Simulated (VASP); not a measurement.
# Al48H2O71 (a cell with a defect) in VASP: relaxation of the atoms with PBEsol

Aim: the relaxation of the atoms of Al48H2O71 (a cell with a defect) with PBEsol.

Program: VASP 6.6.1. These are calculated values, not measurements. Logs are shortened: lines on timing, memory, paths and dates and some standing lists are left out, and cuts for length are marked.

### Step 1. The cell of the first run

The cell holds a defect, 121 atoms: a = 9.548 Å, b = 9.548 Å, c = 13.014 Å, α = 90.00°, β = 90.00°, γ = 120.00°.

### Step 2. Relaxation of the atoms, PBEsol

Contents of INCAR:

```
SYSTEM = Al48H2O71
ALGO     = Normal         ! electronic algorithm
EDIFF    = 1E-7           ! SCF threshold, eV
EDIFFG   = -0.03          ! ionic threshold
ENCUT    = 520            ! plane-wave cutoff, eV
GGA      = PS             ! functional
GGA_COMPAT= .False.      
IBRION   = 2              ! ionic algorithm
ISIF     = 2              ! what is computed and relaxed
ISMEAR   = -1             ! smearing method
ISYM     = -1           
KPAR     = 1            
LASPH    = .True.         ! aspherical terms in the spheres
LCHARG   = .False.        ! write CHGCAR
LREAL    = Auto         
LWAVE    = .False.        ! write WAVECAR
NELM     = 120            ! most SCF steps
NELMIN   = 4            
NSW      = 100            ! ionic steps
PREC     = Accurate       ! precision mode
SIGMA    = 0.05           ! smearing width, eV
```

Contents of KPOINTS:

```
explicit points
1
Reciprocal
  0.25000000   0.25000000   0.25000000 1
```

Contents of POSCAR:

```
Al48H2O71
1.0
    9.5478620000      0.0000000000      0.0000000000
   -4.7739310000      8.2686910000      0.0000000000
    0.0000000000      0.0000000000     13.0135760000
Al O H
48 71 2
Direct
    0.3328520000      0.1677210000      0.1878800000
    0.3316640000      0.6651020000      0.1862060000
    0.8340920000      0.1683380000      0.1854620000
    0.8335260000      0.6653380000      0.1840960000
    0.1720110000      0.3348950000      0.0161960000
    0.1672590000      0.8331450000      0.0176830000
[... 113 lines left out ...]
    0.6841380000      0.5153200000      0.5821210000
    0.6713720000      0.3429540000      0.6647840000
```

Potentials or basis: VASP PAW PBE potentials, release 64 (Al, O, H).

Command:

```bash
> cat potpaw_PBE.64/Al/POTCAR potpaw_PBE.64/O/POTCAR potpaw_PBE.64/H/POTCAR > POTCAR
> mpirun -np 8 vasp_std > vasp.out
```

OUTCAR:

```text
SYSTEM = Al48H2O71
   EDIFF = 1E-7
   EDIFFG = -0.03
   ENCUT = 520
   GGA = PS
   IBRION = 2
   ISIF = 2
   ISMEAR = -1
   ISYM = -1
   LASPH = .True.
   LREAL = Auto
   NELM = 120
   NELMIN = 4
   NSW = 100
   PREC = Accurate

 ion  position               nearest neighbor table
   1  0.333  0.168  0.188-  61 1.81  59 1.85  49 1.86  53 1.97  65 2.00  88 2.01  41 2.69  21 2.78
                            24 2.81  23 2.83   9 3.15  11 3.23  10 3.23
   2  0.332  0.665  0.186-  62 1.87  50 1.89  66 1.91  60 1.94  89 1.96  54 1.97  42 2.65  23 2.79
                            22 2.82  24 2.85  12 3.21  10 3.21   9 3.22
   3  0.834  0.168  0.185-  57 1.83  63 1.84  51 1.89  55 1.96  90 1.98  67 1.99  43 2.67  22 2.77
                            21 2.81  23 2.81   9 3.19  11 3.24  12 3.27
   4  0.834  0.665  0.184-  58 1.82  52 1.87  64 1.89  56 1.96  91 1.97  68 1.98  44 2.67  24 2.75
                            22 2.77  21 2.82  10 3.21  12 3.22  11 3.26
   5  0.172  0.335  0.016-  54 1.84  65 1.87  90 1.90 104 1.95 116 1.96  80 1.98  45 2.59  42 2.77
                            41 2.78  43 2.83  21 3.25  24 3.25  22 3.27
   6  0.167  0.833  0.018-  91 1.87  53 1.89  66 1.90 105 1.96 117 1.96  81 1.96  46 2.64  41 2.78
                            42 2.78  44 2.80  23 3.23  22 3.24  21 3.24
   7  0.665  0.333  0.021-  88 1.83  56 1.84  67 1.84  82 1.94 118 1.99 106 2.02  47 2.71  44 2.79
                            41 2.79  43 2.81  24 3.17  22 3.19  23 3.24
   8  0.669  0.834  0.019-  55 1.84  68 1.84  89 1.89 107 1.96  83 1.99 119 2.00  48 2.62  43 2.81
                            44 2.82  42 2.83  24 3.22  23 3.23  21 3.24
   9  0.166  0.329  0.311-  57 1.83  61 1.83  50 1.86  72 1.97 100 2.03  76 2.03  13 2.71  17 2.73
                            20 2.77  18 2.82   1 3.15   3 3.19   2 3.22
  10  0.164  0.831  0.313-  62 1.86  58 1.86  49 1.89  77 1.95  73 1.95 101 1.97  14 2.69  18 2.77
                            17 2.80  19 2.80   4 3.21   2 3.21   1 3.23
  11  0.665  0.332  0.317-  59 1.87  63 1.89  52 1.89  74 1.91  78 1.94 102 1.94  15 2.61  19 2.80
                            20 2.82  18 2.84   1 3.23   3 3.24   4 3.26
  12  0.664  0.829  0.313-  60 1.76  64 1.86  51 1.86  75 1.95  79 1.98 103 2.04  16 2.66  20 2.80
                            19 2.83  17 2.87   2 3.21   4 3.22   3 3.27
  13  0.170  0.332  0.519-  96 1.80  94 1.85  70 1.91  72 1.96 100 1.97  76 1.99   9 2.71  37 2.78
                            39 2.82  38 2.83  25 3.22  28 3.22  26 3.23
  14  0.168  0.835  0.520-  95 1.83  69 1.86  97 1.86  77 1.96  73 1.97 101 1.98  10 2.69  40 2.78
                            37 2.78  38 2.79  27 3.21  25 3.22  26 3.24
  15  0.665  0.329  0.518-  92 1.83  98 1.87 120 1.89 121 1.92  74 1.93 102 1.96  78 1.97  11 2.61
                            39 2.78  37 2.79  40 2.82  27 3.21  28 3.28  26 3.29
  16  0.669  0.835  0.518-  99 1.87  71 1.88  93 1.90 103 1.95  75 1.97  79 2.02  12 2.66  39 2.78
                            38 2.80  40 2.85  25 3.21  28 3.22  27 3.23
  17  0.006  0.005  0.352-  72 1.83 103 1.89  77 1.89  49 1.94  57 1.96  64 2.03  21 2.66   9 2.73
                            10 2.80  12 2.87  37 3.17  39 3.22  40 3.27
  18  0.004  0.502  0.354-  73 1.82  76 1.87 102 1.88  50 1.94  58 2.00  63 2.06  22 2.70  10 2.77
                             9 2.82  11 2.84  40 3.18  38 3.22  39 3.24
  19  0.497  0.998  0.354- 101 1.81  79 1.82  74 1.88  62 1.99  51 2.00  59 2.02  23 2.68  10 2.80
                            11 2.80  12 2.83  37 3.18  38 3.19  39 3.24
  20  0.494  0.496  0.354-  78 1.82 100 1.82  75 1.87  60 1.95  61 1.97  52 2.00  24 2.70   9 2.77
                            12 2.80  11 2.82  37 3.19  38 3.23  40 3.29
  21  0.002  0.002  0.148-  65 1.84  91 1.88  55 1.91  49 1.92  64 1.96  57 2.01  17 2.66   1 2.78
                             3 2.81   4 2.82   8 3.24   6 3.24   5 3.25
  22  0.996  0.498  0.146-  56 1.86  90 1.88  66 1.91  63 1.93  50 2.00  58 2.00  18 2.70   3 2.77
                             4 2.77   2 2.82   7 3.19   6 3.24   5 3.27
  23  0.499  0.997  0.149-  89 1.85  53 1.86  67 1.88  62 1.94  51 1.97  59 1.98  19 2.68   2 2.79
                             3 2.81   1 2.83   8 3.23   6 3.23   7 3.24
  24  0.507  0.502  0.147-  88 1.84  68 1.84  54 1.91  52 1.95  60 2.02  61 2.03  20 2.70   4 2.75
[... 31 lines left out ...]
  40  0.838  0.665  0.481- 102 1.85  77 1.86  95 1.93  75 1.94 120 1.96  99 2.00  36 2.67  14 2.78
                            15 2.82  16 2.85  18 3.18  17 3.27  20 3.29
  41  0.333  0.164  0.981- 117 1.81  82 1.87 104 1.88  53 1.96  65 1.97  88 1.99   1 2.69   5 2.78
                             6 2.78   7 2.79  29 3.22  32 3.24  31 3.25
  42  0.331  0.665  0.982-  83 1.83 105 1.86 116 1.87  66 1.93  89 1.97  54 1.98   2 2.65   5 2.77
                             6 2.78   8 2.83  32 3.22  31 3.24  30 3.26
  43  0.835  0.168  0.980-  80 1.83 106 1.87 119 1.87  90 1.95  55 1.98  67 1.99   3 2.67   8 2.81
                             7 2.81   5 2.83  31 3.20  29 3.21  30 3.21
  44  0.834  0.664  0.979- 118 1.84  81 1.84 107 1.89  56 1.95  91 1.99  68 1.99   4 2.67   7 2.79
                             6 2.80   8 2.82  30 3.18  29 3.20  32 3.21
  45  0.169  0.334  0.817-  84 1.87 109 1.88 112 1.89 116 1.94 104 1.94  80 1.99   5 2.59  32 2.77
                            29 2.82  30 2.83  33 3.24  34 3.25  35 3.25
  46  0.166  0.832  0.815- 113 1.84  85 1.87 108 1.89  81 1.94 105 1.99 117 2.02   6 2.64  30 2.80
                            29 2.81  31 2.83  33 3.21  36 3.23  34 3.23
  47  0.664  0.332  0.813-  86 1.79 111 1.83 114 1.85 121 1.92 118 1.97  82 1.98 106 2.02   7 2.71
                            30 2.79  32 2.81  31 2.81  36 3.21  33 3.22  35 3.23
  48  0.666  0.834  0.817-  87 1.86 115 1.90 110 1.90 119 1.94 107 1.98  83 2.00   8 2.62  31 2.74
[... 346 lines left out ...]
   ISIF   =      2    stress and relaxation
   ISYM   =     -1    0-nonsym 1-usesym 2-fastsym
   POTIM  = 0.5000    time-step for ionic-motion
   TEBEG  =    0.0;   TEEND  =   0.0 temperature during run
   PSTRESS=    0.0 pullay stress
   NELECT =     572.0000    total number of electrons
   NUPDOWN=      -1.0000    fix difference up-down
   EMIN   =  10.00;   EMAX   =-10.00  energy-range for DOS
   EFERMI =   0.00;   METHOD = LEGACY
   ISMEAR =    -1;   SIGMA  =   0.05  broadening in eV -4-tet -1-fermi 0-gaus
   EFERMI_NEDOS =   21; number of points for ismear=-14 and -15
   IALGO  =     38    algorithm
   IMIX   =      4    mixing-type and parameters
     AMIX     =   0.40;   BMIX     =  1.00
     AMIX_MAG =   1.60;   BMIX_MAG =  1.00
  volume/ion in A,a.u.               =       8.49        57.30
  Fermi-wavevector in a.u.,A,eV,Ry     =   1.346771  2.545028 24.678129  1.813791
  Thomas-Fermi vector in A             =   2.474576
   LORBIT       =      0    0 simple, 1 ext, 2 COOP (PROOUT), +10 PAW based schemes
   GGA     = PS    functional components
   LHFCALC =     F    Hartree Fock is set to
   AEXX    =    0.0000 exact exchange contribution
   IVDW    =     0    specifies the selected vdW correction
   LEPSILON=     F    determine dielectric tensor
   LRPA    =     F    only Hartree local field effects (RPA)
 conjugate gradient relaxation of ions
 non-spin polarized calculation
  energy-cutoff  :      520.00
  volume of cell :     1027.40
 maximum number of plane-waves:     27659
 NGX is ok and might be reduce to    70

--------------------------------------- Ionic step        1  -------------------------------------------

 number of electron     571.9999994 magnetization

 Free energy of the ion-electron system (eV)
  ---------------------------------------------------
  ext. energy  EPLUGINS =         0.00000000
  ---------------------------------------------------
  free energy    TOTEN  =      -933.55485504 eV

  energy without entropy =     -933.55481030  energy(sigma->0) =     -933.55483267

------------------------ aborting loop because EDIFF is reached ----------------------------------------

  FORCE on cell =-STRESS in cart. coord.  units (eV):
  Direction    XX          YY          ZZ          XY          YZ          ZX
  --------------------------------------------------------------------------------------
  -------------------------------------------------------------------------------------
  Total       13.3190796     14.9349595      0.2590649      1.9698402      3.3107387     -1.6704440
  in kB       20.7704185     23.2903000      0.4039984      3.0718643      5.1629264     -2.6049714
  external PRESSURE =      14.8215723 kB  Pullay stress =       0.0000000 kB
[... 446 lines left out ...]
  FREE ENERGIE OF THE ION-ELECTRON SYSTEM (eV)
  ---------------------------------------------------
  free  energy   TOTEN  =      -936.0743120156 eV

  energy  without entropy=     -936.0743120156  energy(sigma->0) =     -936.07431202

 E-fermi :  10.0255     XC(G=0): -11.8959

 val. band max:        8.7333981750   @ k =   0.2500   0.2500   0.2500
 cond. band min:      12.4027465971   @ k =   0.2500   0.2500   0.2500
 fundamental gap:      3.6693484221
 Fermi energy:        10.0254756938

 k-point     1 :       0.2500    0.2500    0.2500
  band No.  band energies     occupation
      1     -12.9807      2.00000
      2     -12.7582      2.00000
      3     -12.7288      2.00000
      4     -12.6676      2.00000
      5     -12.5172      2.00000
      6     -12.4560      2.00000
[... 290 lines left out ...]
    297      15.0833      0.00000
    298      15.1038      0.00000
 [bands above 298 left out]

[... ionic steps 4 to 25 ...]

--------------------------------------- Ionic step       26  -------------------------------------------

 number of electron     571.9999947 magnetization

------------------------ aborting loop because EDIFF is reached ----------------------------------------
[... 305 lines left out ...]
--------------------------------------- Ionic step       28  -------------------------------------------

 number of electron     571.9999947 magnetization

 Free energy of the ion-electron system (eV)
  ---------------------------------------------------
  ext. energy  EPLUGINS =         0.00000000
  ---------------------------------------------------
  free energy    TOTEN  =      -937.50016986 eV

  energy without entropy =     -937.50016986  energy(sigma->0) =     -937.50016986

 E-fermi :   9.5959     XC(G=0): -11.8940

 val. band max:        8.3611312064   @ k =   0.2500   0.2500   0.2500
 cond. band min:      12.5893345477   @ k =   0.2500   0.2500   0.2500
 fundamental gap:      4.2282033413
 Fermi energy:         9.5959232148

 k-point     1 :       0.2500    0.2500    0.2500
  band No.  band energies     occupation
      1     -12.9856      2.00000
      2     -12.7660      2.00000
      3     -12.7220      2.00000
      4     -12.6881      2.00000
      5     -12.5107      2.00000
      6     -12.4809      2.00000
[... 290 lines left out ...]
    297      15.1004      0.00000
    298      15.1246      0.00000
 [bands above 298 left out]

------------------------ aborting loop because EDIFF is reached ----------------------------------------

  FORCE on cell =-STRESS in cart. coord.  units (eV):
  Direction    XX          YY          ZZ          XY          YZ          ZX
  --------------------------------------------------------------------------------------
  -------------------------------------------------------------------------------------
  Total        5.9609780     12.3777846      0.6728153     -2.7851646      0.0799759      0.2893426
  in kB        9.2958381     19.3025175      1.0492209     -4.3433207      0.1247183      0.4512149
  external PRESSURE =       9.8825255 kB  Pullay stress =       0.0000000 kB
[... 136 lines left out ...]
  FREE ENERGIE OF THE ION-ELECTRON SYSTEM (eV)
  ---------------------------------------------------
  free  energy   TOTEN  =      -937.5001698593 eV

  energy  without entropy=     -937.5001698593  energy(sigma->0) =     -937.50016986

 reached required accuracy - stopping structural energy minimisation
```

Wall time 67 min (8 MPI ranks of AMD EPYC 7R43 (Zen 3), shared host); peak memory 0.34 GiB.

Results:

| Item | Value |
| --- | --- |
| Free energy | -937.5002 eV |
| Energy gained by relaxing | 32.6 meV/atom |
| Ionic steps | 28 |
| Pressure after relaxing | 1.0 GPa |
| Largest force after relaxing | 0.024 eV/Å |
| Band gap on the k mesh | 4.23 eV |

Forces on the atoms (eV/Å):
```
Al  -0.003 -0.014  0.004
Al   0.000  0.001  0.000
Al  -0.005  0.004  0.003
Al   0.001 -0.008  0.004
Al   0.004 -0.021  0.000
Al  -0.004 -0.001  0.002
Al   0.002 -0.013 -0.003
Al   0.007 -0.008 -0.003
Al  -0.001  0.003 -0.002
Al   0.000 -0.004 -0.007
Al   0.001  0.006  0.014
Al  -0.003 -0.001 -0.010
Al  -0.004  0.015 -0.008
Al   0.002 -0.003 -0.009
Al  -0.002  0.013  0.016
Al  -0.011  0.003 -0.001
Al   0.001  0.006 -0.004
Al  -0.012  0.012  0.002
Al  -0.007  0.011 -0.004
Al   0.001 -0.007  0.000
Al   0.000 -0.004 -0.001
Al  -0.011  0.000  0.002
Al   0.000 -0.010 -0.003
Al   0.002 -0.005  0.007
Al  -0.003  0.009 -0.005
Al  -0.003  0.006 -0.016
Al  -0.012  0.006 -0.017
Al   0.009 -0.003 -0.003
Al   0.005 -0.002 -0.002
Al   0.003  0.004 -0.001
Al   0.001  0.004 -0.001
Al  -0.005 -0.014  0.006
Al  -0.002 -0.003  0.000
Al   0.001  0.006 -0.005
Al   0.002  0.009 -0.005
Al   0.014  0.008 -0.004
Al  -0.005  0.004 -0.002
Al  -0.006  0.010  0.016
Al   0.000  0.024 -0.004
Al  -0.003 -0.003 -0.002
Al  -0.002 -0.014 -0.003
Al   0.005  0.000  0.005
Al   0.003 -0.008  0.000
Al   0.001 -0.009 -0.001
Al  -0.005 -0.006  0.006
Al   0.000  0.009  0.011
Al   0.004 -0.002  0.000
Al   0.011  0.001  0.014
O   -0.004  0.007 -0.001
O    0.003  0.013 -0.011
O   -0.001 -0.004  0.006
O    0.004  0.002  0.015
O    0.009  0.000 -0.004
O    0.005  0.001  0.006
O    0.010 -0.007  0.011
O    0.005 -0.013 -0.008
O   -0.005 -0.007  0.004
O   -0.015 -0.006  0.001
O   -0.005 -0.003 -0.007
O   -0.012  0.000 -0.010
O    0.001 -0.002 -0.006
O    0.001 -0.005 -0.007
O    0.002 -0.001  0.000
O   -0.006 -0.005  0.003
O    0.000 -0.011  0.008
O    0.011 -0.009  0.001
O    0.000 -0.009 -0.002
O   -0.002 -0.015 -0.006
O   -0.008  0.002  0.005
O    0.001  0.006  0.003
O    0.006  0.002  0.000
O    0.001  0.009 -0.007
O    0.000  0.007 -0.001
O    0.001 -0.001 -0.001
O   -0.003  0.011  0.008
O   -0.003 -0.002  0.005
O   -0.004  0.004  0.002
O   -0.009  0.012  0.005
O    0.002  0.004 -0.001
O   -0.003  0.002  0.005
O    0.012 -0.004 -0.011
O   -0.003 -0.012 -0.002
O    0.003 -0.003 -0.003
O    0.005  0.002 -0.002
O   -0.001  0.000 -0.011
O   -0.001 -0.002 -0.005
O    0.010  0.004  0.003
O   -0.007 -0.006  0.001
O   -0.011 -0.014  0.005
O    0.003 -0.005 -0.004
O    0.000 -0.002  0.011
O    0.000 -0.005  0.003
O   -0.004  0.012  0.010
O    0.002  0.011 -0.001
O   -0.006  0.011  0.002
O    0.003  0.003 -0.001
O    0.003  0.009  0.011
O    0.001  0.011  0.007
O    0.002 -0.003  0.003
O    0.005  0.007 -0.009
O   -0.003  0.000 -0.005
O   -0.001  0.007  0.006
O   -0.009 -0.001 -0.003
O   -0.005 -0.008 -0.004
O    0.005 -0.001  0.009
O    0.012 -0.010 -0.009
O    0.008 -0.001  0.002
O    0.002 -0.004 -0.001
O   -0.002  0.003 -0.004
O    0.003  0.005 -0.004
O    0.004  0.009 -0.005
O   -0.005  0.000  0.000
O    0.004  0.007  0.008
O   -0.004  0.004 -0.012
O   -0.005  0.004 -0.002
O   -0.001 -0.014 -0.004
O    0.004 -0.001  0.006
O    0.008  0.006 -0.001
O    0.008 -0.007 -0.013
H    0.015 -0.008  0.006
H   -0.004 -0.002  0.024
```

Step by step:
```csv
step,energy change (eV),largest force (eV/Å),pressure (GPa)
1,0.0000,2.9557,1.48
2,-2.3072,1.5616,1.11
3,-2.5195,1.3247,0.97
4,-3.1061,1.0775,0.99
5,-3.1162,1.0804,0.97
6,-3.3519,0.8957,0.96
7,-3.3555,0.8702,0.97
8,-3.4835,0.6674,0.97
9,-3.4930,0.5951,0.98
10,-3.5947,0.6003,0.99
11,-3.6036,0.6474,1.00
12,-3.6931,0.5703,0.99
13,-3.7040,0.5649,1.00
14,-3.7842,0.5033,0.99
15,-3.7952,0.4668,1.00
16,-3.8645,0.3262,0.99
17,-3.8689,0.3004,0.99
18,-3.9079,0.1451,0.99
19,-3.9105,0.1924,0.99
20,-3.9298,0.0885,0.99
21,-3.9299,0.0974,0.99
22,-3.9384,0.0717,0.99
23,-3.9385,0.0726,0.99
24,-3.9421,0.0539,0.99
25,-3.9421,0.0557,0.99
26,-3.9442,0.0337,0.99
27,-3.9442,0.0375,0.99
28,-3.9453,0.0240,0.99
```

Levels at points of the mesh, in eV from the valence-band top:
```csv
k point,band 283,band 284,band 285,band 286,band 287,band 288,band 289,band 290
"(0.25, 0.25, 0.25)",-2.57,-2.52,-2.50,0.00,4.23,4.39,4.95,5.44
```

Caveat: the PAW data sets were made with another functional, which shifts forces and pressure a little.
